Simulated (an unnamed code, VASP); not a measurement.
## Re in VASP and in the unnamed code

```
CELL_PARAMETERS angstrom
2.75308 0.00000 0.00000
-1.37654 2.38424 0.00000
1.37654 0.79475 2.24788
ATOMIC_POSITIONS crystal
Re 0.00000 0.00000 0.00000
```

Alike in both runs: task single point; functional r2SCAN; k mesh 15 × 15 × 15; occupations gaussian, width 0.1 eV; no spin polarisation.

|  | VASP | unnamed code |
| --- | --- | --- |
| version | VASP 6.6.1 | unnamed code |
| potentials or method | VASP PAW PBE potentials, release 64 (Re) | scalar-relativistic, plane waves, PAW |
| plane-wave cutoff (eV) | 660 | 500 |
| valence electrons in the cell | 7 | 15 |

```csv
,VASP,unnamed code,unnamed code less VASP
gap on the k mesh at the Fermi level (eV),none,none,-
pressure (GPa),0.0,-0.1,-0.09
```

VASP's potentials were made for PBE, not for r2SCAN. A gap of «none» marks a metal or a gap that the smearing closes. VASP's potentials hold 7 valence electrons a cell and the unnamed code's 15, so a difference there can come from the potentials and not from the codes.

Neither program's run includes spin-orbit coupling.

Cost of the runs:

- unnamed code: 0.82 s of wall time on 2 threads of an AMD EPYC 9R45 (Zen 5), started by `dft run input.yaml --threads 2 --pin off --max-ram 6144MiB --backend cpu --events-out ev --progress --plain --runs-dir out`.

Each run was timed once on a host shared with other jobs, which can slow it. A run may also have computed things that aren't shown. The unnamed code was a development build. These times show the scale of the cost.
